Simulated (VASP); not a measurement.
# CrSbC3 (P4mm) in VASP: further runs

CrSbC3 is run at these levels: PBE; tasks: single point, relaxation of cell and atoms.

Everything below comes from runs of VASP 6.6.1. Logs are shortened: lines on timing, memory, paths and dates and some standing lists are left out, and cuts for length are marked.

## (1) The cell of the first run

It takes space group P4mm (No. 99, tetragonal). Conventional cell: a = 4.031 Å, b = 4.031 Å, c = 3.846 Å, α = 90.00°, β = 90.00°, γ = 90.00°. Cr (site symmetry 4mm) has 6 C at 1.88 to 2.02 Å within 2.5 Å. Within 3.1 Å of Sb (site symmetry 4mm) lie 8 C at 2.32 to 2.98 Å and 4 Cr at 3.06 Å. Within 2.5 Å of C (site symmetry 4mm) lie 2 Cr at 1.88 to 1.97 Å. Within 2.9 Å of C (site symmetry 2mm) lie 2 Cr at 2.02 Å and 2 Sb at 2.32 Å and 8 C at 2.72 to 2.85 Å.

## (2) Single point, PBE

Contents of INCAR:

```
SYSTEM = CrSbC3
ALGO = Normal
EDIFF = 1E-6
ENCUT = 520
GGA = PE
ISIF = 2
ISMEAR = 0
LASPH = .TRUE.
LCHARG = .FALSE.
LREAL = .FALSE.
LWAVE = .FALSE.
NBANDS = 22
NELM = 80
PREC = Accurate
SIGMA = 0.1
```

Contents of KPOINTS:

```
k-points
0
G
  4 4 4
  0 0 0
```

Contents of POSCAR:

```
CrSbC3
1.0
    4.0306109292      0.0000000000      0.0000000000
    0.0000000000      4.0306109292      0.0000000000
    0.0000000000      0.0000000000      3.8461510192
Cr Sb C
1 1 3
Direct
    0.5000000000      0.5000000000      0.4472604607
    0.0000000000      0.0000000000      0.1588028250
    0.5000000000      0.5000000000      0.9351451348
    0.0000000000      0.5000000000      0.4593957897
    0.5000000000      0.0000000000      0.4593957897
```

Potentials or basis: VASP PAW PBE potentials, release 64 (Cr_pv, Sb, C).

Started as:

```
> cat potpaw_PBE.64/Cr_pv/POTCAR potpaw_PBE.64/Sb/POTCAR potpaw_PBE.64/C/POTCAR > POTCAR
> mpirun -np 1 vasp_std > vasp.out
```

OUTCAR:

```text
SYSTEM = CrSbC3
   EDIFF = 1E-6
   ENCUT = 520
   GGA = PE
   ISIF = 2
   ISMEAR = 0
   LASPH = .TRUE.
   LREAL = .FALSE.
   NELM = 80
   PREC = Accurate

 ion  position               nearest neighbor table
   1  0.500  0.500  0.447-   3 1.88   3 1.97   5 2.02   4 2.02   5 2.02   4 2.02   2 3.06   2 3.06
                             2 3.06   2 3.06
   2  0.000  0.000  0.159-   4 2.32   5 2.32   4 2.32   5 2.32   1 3.06   1 3.06   1 3.06   1 3.06

   3  0.500  0.500  0.935-   1 1.88   1 1.97
   4  0.000  0.500  0.459-   1 2.02   1 2.02   2 2.32   2 2.32
   5  0.500  0.000  0.459-   1 2.02   1 2.02   2 2.32   2 2.32

  LATTYP: Found a simple tetragonal cell.
 ALAT       =     4.0306109292
 C/A-ratio  =     0.9542352479

  Lattice vectors:

 A1 = (   4.0306109292,   0.0000000000,   0.0000000000)
 A2 = (   0.0000000000,   4.0306109292,   0.0000000000)
 A3 = (   0.0000000000,   0.0000000000,   3.8461510192)

Analysis of symmetry for initial positions (statically):
=====================================================================
 Subroutine PRICEL returns:
 Original cell was already a primitive cell.

 Routine SETGRP: Setting up the symmetry group for a
 simple tetragonal supercell.

 Subroutine GETGRP returns: Found  8 space group operations
 (whereof  8 operations were pure point group operations)
 out of a pool of 16 trial point group operations.

The static configuration has the point symmetry C_4v.

Analysis of symmetry for dynamics (positions and initial velocities):
=====================================================================
 Subroutine PRICEL returns:
 Original cell was already a primitive cell.

 Routine SETGRP: Setting up the symmetry group for a
 simple tetragonal supercell.

 Subroutine GETGRP returns: Found  8 space group operations
 (whereof  8 operations were pure point group operations)
 out of a pool of 16 trial point group operations.

The dynamic configuration has the point symmetry C_4v.

 Subroutine INISYM returns: Found  8 space group operations
 (whereof  8 operations are pure point group operations),
 and found     1 'primitive' translations

----------------------------------------------------------------------------------------

                                     Primitive cell

  volume of cell :      62.4839

  direct lattice vectors                    reciprocal lattice vectors
     4.030610929  0.000000000  0.000000000     0.248101347  0.000000000  0.000000000
     0.000000000  4.030610929  0.000000000     0.000000000  0.248101347  0.000000000
     0.000000000  0.000000000  3.846151019     0.000000000  0.000000000  0.260000191

  length of vectors
     4.030610929  4.030610929  3.846151019     0.248101347  0.248101347  0.260000191

  position of ions in fractional coordinates (direct lattice)
     0.500000000  0.500000000  0.447260461
     0.000000000  0.000000000  0.158802825
     0.500000000  0.500000000  0.935145135
     0.000000000  0.500000000  0.459395790
     0.500000000  0.000000000  0.459395790

  ion indices of the primitive-cell ions
   primitive index   ion index
                 1           1
                 2           2
                 3           3
                 4           4
                 5           5

----------------------------------------------------------------------------------------

 KPOINTS: k-points

Automatic generation of k-mesh.
 Grid dimensions read from file:
 generate k-points for:    4    4    4

 Generating k-lattice:

  Cartesian coordinates                     Fractional coordinates (reciprocal lattice)
     0.062025337  0.000000000  0.000000000     0.250000000  0.000000000  0.000000000
     0.000000000  0.062025337  0.000000000     0.000000000  0.250000000  0.000000000
     0.000000000  0.000000000  0.065000048     0.000000000  0.000000000  0.250000000

  Length of vectors
     0.062025337  0.062025337  0.065000048

  Shift w.r.t. Gamma in fractional coordinates (k-lattice)
     0.000000000  0.000000000  0.000000000

 Subroutine IBZKPT returns following result:
 ===========================================

 Found     18 irreducible k-points:

 Following reciprocal coordinates:
            Coordinates               Weight
  0.000000  0.000000  0.000000      1.000000
  0.250000  0.000000  0.000000      4.000000
  0.500000  0.000000  0.000000      2.000000
  0.250000  0.250000  0.000000      4.000000
  0.500000  0.250000  0.000000      4.000000
  0.500000  0.500000  0.000000      1.000000
[... 10 lines left out ...]
  0.500000  0.250000  0.500000      4.000000
  0.500000  0.500000  0.500000      1.000000
   k-points           NKPTS =     18   k-points in BZ     NKDIM =     18   number of bands    NBANDS=     22
   number of dos      NEDOS =    301   number of ions     NIONS =      5
   total plane-waves  NPLWV =  27000
   dimension x,y,z NGX =    30 NGY =   30 NGZ =   30
   dimension x,y,z NGXF=    60 NGYF=   60 NGZF=   60
   ions per type =               1   1   3
   NGX,Y,Z   is equivalent  to a cutoff of  12.37, 12.37, 12.97 a.u.
   NGXF,Y,Z  is equivalent  to a cutoff of  24.75, 24.75, 25.93 a.u.
 SYSTEM =  CrSbC3
   PREC   = accura    normal or accurate (medium, high low for compatibility)
   ISTART =      0    job   : 0-new  1-cont  2-samecut
   ICHARG =      2    charge: 1-file 2-atom 10-const
   ISPIN  =      1    spin polarized calculation?
   LNONCOLLINEAR =      F non collinear calculations
   LSORBIT =      F    spin-orbit coupling
   LASPH  =      T    aspherical Exc in radial PAW
   ENCUT  =  520.0 eV  38.22 Ry    6.18 a.u.   7.49  7.49  7.15*2*pi/ulx,y,z
   NELM   =     80;   NELMIN=  2; NELMDL= -5     # of ELM steps
   EDIFF  = 0.1E-05   stopping-criterion for ELM
   LREAL  =      F    real-space projection
[... 7 lines left out ...]
   TEBEG  =    0.0;   TEEND  =   0.0 temperature during run
   PSTRESS=    0.0 pullay stress
   NELECT =      29.0000    total number of electrons
   NUPDOWN=      -1.0000    fix difference up-down
   EMIN   =  10.00;   EMAX   =-10.00  energy-range for DOS
   EFERMI =   0.00;   METHOD = LEGACY
   ISMEAR =     0;   SIGMA  =   0.10  broadening in eV -4-tet -1-fermi 0-gaus
   EFERMI_NEDOS =   21; number of points for ismear=-14 and -15
   IALGO  =     38    algorithm
   IMIX   =      4    mixing-type and parameters
     AMIX     =   0.40;   BMIX     =  1.00
     AMIX_MAG =   1.60;   BMIX_MAG =  1.00
  volume/ion in A,a.u.               =      12.50        84.33
  Fermi-wavevector in a.u.,A,eV,Ry     =   1.267510  2.395247 21.858877  1.606582
  Thomas-Fermi vector in A             =   2.400654
   LORBIT       =      0    0 simple, 1 ext, 2 COOP (PROOUT), +10 PAW based schemes
   GGA     = PE    functional components
   LHFCALC =     F    Hartree Fock is set to
   AEXX    =    0.0000 exact exchange contribution
   IVDW    =     0    specifies the selected vdW correction
   LEPSILON=     F    determine dielectric tensor
   LRPA    =     F    only Hartree local field effects (RPA)
 non-spin polarized calculation
 Gauss-broadening in eV      SIGMA  =   0.10
  energy-cutoff  :      520.00
  volume of cell :       62.48
 maximum number of plane-waves:      1704
 NGX is ok and might be reduce to    30
   NGX = 15   NGY = 15   NGZ = 15

 number of electron      28.9999993 magnetization

 Free energy of the ion-electron system (eV)
  ---------------------------------------------------
  ext. energy  EPLUGINS =         0.00000000
  ---------------------------------------------------
  free energy    TOTEN  =       -32.74285644 eV

  energy without entropy =      -32.71920382  energy(sigma->0) =      -32.73103013

 E-fermi :   7.6155     XC(G=0): -11.3907

 val. band max:        7.5896304047   @ k =   0.2500   0.0000   0.2500
 cond. band min:       7.6201010318   @ k =   0.5000   0.2500   0.5000
 fundamental gap:      0.0304706271
 Fermi energy:         7.6154702751

 k-point     1 :       0.0000    0.0000    0.0000
  band No.  band energies     occupation
      1     -35.8768      2.00000
      2     -35.8768      2.00000
      3     -35.7907      2.00000
      4      -6.9134      2.00000
      5      -2.0130      2.00000
      6      -1.8567      2.00000
[... 14 lines left out ...]
     21       9.7627      0.00000
     22      11.6104      0.00000

 k-point     2 :       0.2500    0.0000    0.0000
  band No.  band energies     occupation
      1     -35.8780      2.00000
      2     -35.8766      2.00000
      3     -35.7905      2.00000
      4      -6.3887      2.00000
      5      -2.8699      2.00000
      6      -1.8274      2.00000
[... 14 lines left out ...]
     21      11.2283      0.00000
     22      12.5241      0.00000

 k-point     3 :       0.5000    0.0000    0.0000
  band No.  band energies     occupation
      1     -35.8792      2.00000
      2     -35.8763      2.00000
      3     -35.7903      2.00000
      4      -5.1143      2.00000
      5      -4.6384      2.00000
      6      -1.6893      2.00000
[... 14 lines left out ...]
     21      11.2253      0.00000
     22      12.9913      0.00000

 k-point     4 :       0.2500    0.2500    0.0000
  band No.  band energies     occupation
      1     -35.8778      2.00000
      2     -35.8777      2.00000
      3     -35.7903      2.00000
      4      -5.8726      2.00000
      5      -2.6039      2.00000
      6      -2.4250      2.00000
[... 14 lines left out ...]
     21      11.7472      0.00000
     22      12.1326      0.00000

 k-point     5 :       0.5000    0.2500    0.0000
  band No.  band energies     occupation
      1     -35.8789      2.00000
      2     -35.8775      2.00000
      3     -35.7900      2.00000
      4      -4.6131      2.00000
      5      -4.1719      2.00000
      6      -1.9827      2.00000
[... 267 lines left out ...]
 k-point    16 :       0.2500    0.2500    0.5000
  band No.  band energies     occupation
      1     -35.8769      2.00000
      2     -35.8769      2.00000
      3     -35.7934      2.00000
      4      -4.9693      2.00000
      5      -2.2589      2.00000
      6      -2.1972      2.00000
[... 14 lines left out ...]
     21      12.3781      0.00000
     22      13.2552      0.00000

 k-point    17 :       0.5000    0.2500    0.5000
  band No.  band energies     occupation
      1     -35.8780      2.00000
      2     -35.8767      2.00000
      3     -35.7931      2.00000
      4      -3.9131      2.00000
      5      -3.1131      2.00000
      6      -1.8272      2.00000
[... 14 lines left out ...]
     21      13.0717      0.00000
     22      14.2603      0.00000

 k-point    18 :       0.5000    0.5000    0.5000
  band No.  band energies     occupation
      1     -35.8777      2.00000
      2     -35.8777      2.00000
      3     -35.7929      2.00000
      4      -2.5712      2.00000
      5      -2.5712      2.00000
      6      -2.3744      2.00000
[... 14 lines left out ...]
     21      14.4110      0.00000
     22      14.4110      0.00000

------------------------ aborting loop because EDIFF is reached ----------------------------------------

  FORCE on cell =-STRESS in cart. coord.  units (eV):
  Direction    XX          YY          ZZ          XY          YZ          ZX
  --------------------------------------------------------------------------------------
  -------------------------------------------------------------------------------------
  Total       -0.0041040     -0.0041040      0.1059304      0.0000000      0.0000000      0.0000000
  in kB       -0.1052317     -0.1052317      2.7162093      0.0000000      0.0000000      0.0000000
  external PRESSURE =       0.8352486 kB  Pullay stress =       0.0000000 kB

 VOLUME and BASIS-vectors are now :
 -----------------------------------------------------------------------------
  energy-cutoff  :      520.00
  volume of cell :       62.48
      direct lattice vectors                 reciprocal lattice vectors
     4.030610929  0.000000000  0.000000000     0.248101347  0.000000000  0.000000000
     0.000000000  4.030610929  0.000000000     0.000000000  0.248101347  0.000000000
     0.000000000  0.000000000  3.846151019     0.000000000  0.000000000  0.260000191

 POSITION                                       TOTAL-FORCE (eV/Angst)
 -----------------------------------------------------------------------------------
      2.01531      2.01531      1.72023        -0.000000      0.000000      0.015578
      0.00000      0.00000      0.61078        -0.000000      0.000000     -0.061031
      2.01531      2.01531      3.59671        -0.000000     -0.000000      0.001479
      0.00000      2.01531      1.76691         0.000000      0.000000      0.021987
      2.01531      0.00000      1.76691        -0.000000      0.000000      0.021987
 -----------------------------------------------------------------------------------
    total drift:                                0.000000      0.000000     -0.001446

  FREE ENERGIE OF THE ION-ELECTRON SYSTEM (eV)
  ---------------------------------------------------
  free  energy   TOTEN  =       -32.7428564392 eV

  energy  without entropy=      -32.7192038228  energy(sigma->0) =      -32.73103013
```

Run time: 19 s. Hardware: 1 thread of Intel Xeon Platinum 8559C (Emerald Rapids), shared host; peak memory 0.17 GiB.

Results:

* Free energy: -32.7429 eV
* Pressure: 0.1 GPa
* Largest force: 0.061 eV/Å
* Band gap on the k mesh: zero (an odd number of electrons rules out a gap without spin polarisation)

Forces on the atoms (eV/Å):
```
Cr   0.000  0.000  0.016
Sb   0.000  0.000 -0.061
C    0.000  0.000  0.001
C    0.000  0.000  0.022
C    0.000  0.000  0.022
```

Stress tensor (GPa, compression positive):
```
-0.01  0.00  0.00
 0.00 -0.01  0.00
 0.00  0.00  0.27
```

Caveat: the k points lie up to 0.41 Å⁻¹ apart, too coarse for converged energies and pressures of a metal; spin-orbit coupling is left out, which moves the levels of the heavy elements; the run has no spin polarisation.

## (3) Relaxation of cell and atoms, PBE

This run uses another cell than the first one, of 10.71 Å³/atom.

Contents of INCAR:

```
PREC = Accurate
ENCUT = 600
EDIFF = 1E-6
ISMEAR = 0
SIGMA = 0.1
LREAL = False
LASPH = True
NELM = 100
ALGO = Normal
ISIF = 3
LWAVE = False
LCHARG = False
GGA = PE
IBRION = 2
NSW = 90
EDIFFG = -0.04
```

Contents of KPOINTS:

```
Automatic mesh
0
Gamma
  4 4 4
```

Contents of POSCAR:

```
CrSbC3
1.0
    3.7535285551      0.0000000000      0.0000000000
    0.0000000000      3.7535285551      0.0000000000
    0.0000000000      0.0000000000      3.8005652538
Cr Sb C
1 1 3
Direct
    0.5000000000      0.5000000000      0.5150000000
    0.0000000000      0.0000000000      0.0000000000
    0.5000000000      0.5000000000      0.9750000000
    0.0000000000      0.5000000000      0.4850000000
    0.5000000000      0.0000000000      0.4850000000
```

Potentials or basis: VASP PAW PBE potentials, release 64 (Cr_pv, Sb, C).

Started as:

```
> cat potpaw_PBE.64/Cr_pv/POTCAR potpaw_PBE.64/Sb/POTCAR potpaw_PBE.64/C/POTCAR > POTCAR
> mpirun -np 1 vasp_std > vasp.out
```

It took 2 min on 1 thread of Intel Xeon Platinum 8559C (Emerald Rapids), shared host; peak memory 0.18 GiB.

It converged, with:

| Quantity | Value |
| --- | --- |
| Free energy | -32.4178 eV |
| Relaxed volume | 11.97 Å³/atom |
| Relaxed cell | a = 3.891 Å, b = 3.891 Å, c = 3.953 Å, α = 90.00°, β = 90.00°, γ = 90.00° |
| Space group after relaxing (to 0.1 Å) | P4mm (No. 99) |
| Energy gained by relaxing | 103.9 meV/atom |
| Ionic steps | 9 |
| Pressure after relaxing | -0.2 GPa |
| Largest force after relaxing | 0.032 eV/Å |
| Band gap on the k mesh | zero (an odd number of electrons rules out a gap without spin polarisation) |

Forces in eV/Å, atoms in the order of the input:
```
Cr   0.000  0.000  0.011
Sb   0.000  0.000  0.017
C    0.000  0.000  0.032
C    0.000  0.000 -0.030
C    0.000  0.000 -0.030
```

Stress tensor (GPa, compression positive):
```
-0.47  0.00  0.00
 0.00 -0.47  0.00
 0.00  0.00  0.29
```

The path:
```csv
step,energy change (eV),largest force (eV/Å),pressure (GPa),volume (Å³)
1,0.0000,2.1529,25.08,53.55
2,-0.0421,0.6247,-16.12,67.61
3,-0.5090,0.1521,-0.54,59.99
4,-0.5093,0.1422,-0.08,59.85
5,-0.5092,0.1330,0.29,59.72
6,-0.5111,0.1424,0.21,59.73
7,-0.5161,0.1254,0.03,59.79
8,-0.5182,0.1688,-0.44,59.91
9,-0.5193,0.0320,-0.21,59.86
```

Final structure:
```yaml
crystal:
  lattice:
    - [3.89137, 0.00000, 0.00000]
    - [0.00000, 3.89137, 0.00000]
    - [0.00000, 0.00000, 3.95273]
  atoms:
    - { symbol: Cr, position: [0.50000, 0.50000, 0.51935] }
    - { symbol: Sb, position: [0.00000, 0.00000, 0.00278] }
    - { symbol: C, position: [0.50000, 0.50000, 0.99036] }
    - { symbol: C, position: [0.00000, 0.50000, 0.47376] }
    - { symbol: C, position: [0.50000, 0.00000, 0.47376] }
```

Levels at points of the mesh, in eV from the Fermi level:
```csv
k point,band 12,band 13,band 14,band 15,band 16,band 17,band 18
"(0.00, 0.00, 0.00)",-1.30,-0.78,-0.30,0.13,0.13,0.54,1.27
"(0.50, 0.00, 0.00)",-2.86,-1.46,-1.13,0.64,0.91,1.19,1.63
"(0.50, 0.50, 0.00)",-2.69,-2.69,-2.66,-1.17,0.22,2.23,2.26
"(0.00, 0.00, 0.50)",-2.74,-1.44,-0.73,0.72,0.72,0.94,1.36
"(0.50, 0.00, 0.50)",-2.81,-2.55,-2.28,-1.09,0.37,2.02,2.25
"(0.50, 0.50, 0.50)",-4.02,-3.98,0.68,0.68,0.76,2.07,2.07
```

Caveat: the k points lie up to 0.40 Å⁻¹ apart in the final cell, too coarse for converged energies and pressures of a metal; spin-orbit coupling is left out, which moves the levels of the heavy elements; the run has no spin polarisation. Spin polarisation is off, so any magnetic state and its effect on volume and gap are missing.
